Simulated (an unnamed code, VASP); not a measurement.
**ZnSe: VASP beside the unnamed code**

```
Zn Se
1.0
     3.58677    0.00000    0.00000
    -1.79338    3.10623    0.00000
     0.00000    0.00000    5.55949
Zn Se
2 2
Direct
  0.00000 0.00000 0.00000
  0.00000 0.00000 0.50000
  0.33333 0.66667 0.25000
  0.66667 0.33333 0.75000
```

Alike in both runs: task relaxation of cell and atoms; functional PBE; k mesh 10 × 10 × 6; occupations fermi-dirac, width 0.08 eV; no spin polarisation.

|  | VASP | unnamed code |
| --- | --- | --- |
| version | VASP 6.6.1 | unnamed code |
| potentials or method | VASP PAW PBE potentials, release 64 (Zn, Se) | PAW with the unnamed code's default frozen-core files, scalar-relativistic |
| plane-wave cutoff (eV) | 600 | 420 |
| valence electrons in the cell | 36 | 56 |

```tsv
	VASP	unnamed code	unnamed code less VASP
relaxed volume (Å³/atom)	19.57	19.52	-0.050
relaxed length of the cell vector where the two differ most in proportion (Å)	3.823	3.820	-0.0038
```

VASP's potentials hold 36 valence electrons a cell and the unnamed code's 56, so a difference there can come from the potentials and not from the codes.

Noted on VASP's run: the volume moved by over 15 %.

Run times:

|  | VASP | unnamed code |
| --- | --- | --- |
| wall time | not given | 52 s |
| run on | 1 core | 1 thread |
| processor | Intel Xeon 6975P-C | Arm Neoverse V1 |
| launch command | `mpirun -np 1 vasp_std > vasp.out` | `dft run input.yaml --threads 1 --pin off --max-ram 3072MiB --backend cpu --events-out ev --progress --plain --runs-dir out` |

Each run was timed once on a shared host, so it is rough. The unnamed code's time covers its whole relaxation, of 8 steps. The unnamed code was a development build.
